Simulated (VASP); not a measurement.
Wanted: the native input for a VASP 6.6.1 run.

- Task: single point
- Functional: PBE
- Potentials or basis: VASP PAW PBE potentials, release 64 (Cs_sv, Sc_sv, Cd)
- Cutoff: 500 eV
- k mesh: 4 × 4 × 4
- Occupations: gaussian, width 0.2 eV
- Spin: no spin polarisation
- Dipole correction: no
- Further INCAR settings: ALGO = Normal; EDIFF = 1e-06; NBANDS = 34

The structure of Cs2ScCd2 lies in POSCAR:

```
Cs2ScCd2
1.0
   -3.3515969570      3.3515969570      5.8748864061
    3.3515969570     -3.3515969570      5.8748864061
    3.3515969570      3.3515969570     -5.8748864061
Cs Sc Cd
2 1 2
Direct
    0.1504332325      0.1504332325      0.0000000000
    0.8495667675      0.8495667675      0.0000000000
    0.5000000000      0.5000000000      0.0000000000
    0.7500000000      0.2500000000      0.5000000000
    0.2500000000      0.7500000000      0.5000000000
```

The cell was generated, and may not be a known phase.

These files were run (other wordings do the same):

INCAR

```
ALGO = Normal ; EDIFF = 1E-6
ENCUT = 500 ; GGA = PE
GGA_COMPAT = F ; ISIF = 2
ISMEAR = 0 ; LASPH = T
LCHARG = T ; LELF = T
LREAL = F ; LVHAR = T
LWAVE = F ; NBANDS = 34
NELM = 120 ; PREC = Accurate
SIGMA = 0.2
```

KPOINTS

```
k-points
0
Gamma
  4 4 4
```

Potentials or basis: VASP PAW PBE potentials, release 64 (Cs_sv, Sc_sv, Cd).

Launch:

```bash
$ cat potpaw_PBE.64/Cs_sv/POTCAR potpaw_PBE.64/Sc_sv/POTCAR potpaw_PBE.64/Cd/POTCAR > POTCAR
$ mpirun -np 1 vasp_std > vasp.out
```

It gave:

```json
{
 "Pressure": "0.2 GPa",
 "Largest force": "0.056 eV/Å",
 "Band gap on the k mesh": "zero (an odd number of electrons rules out a gap without spin polarisation)"
}
```

Caveat: spin-orbit coupling is left out, which moves the levels of the heavy elements.

It took 2.1 min on 1 thread of Intel(R) Xeon(R) Processor (Emerald Rapids), on a shared host, peak memory 0.49 GiB.
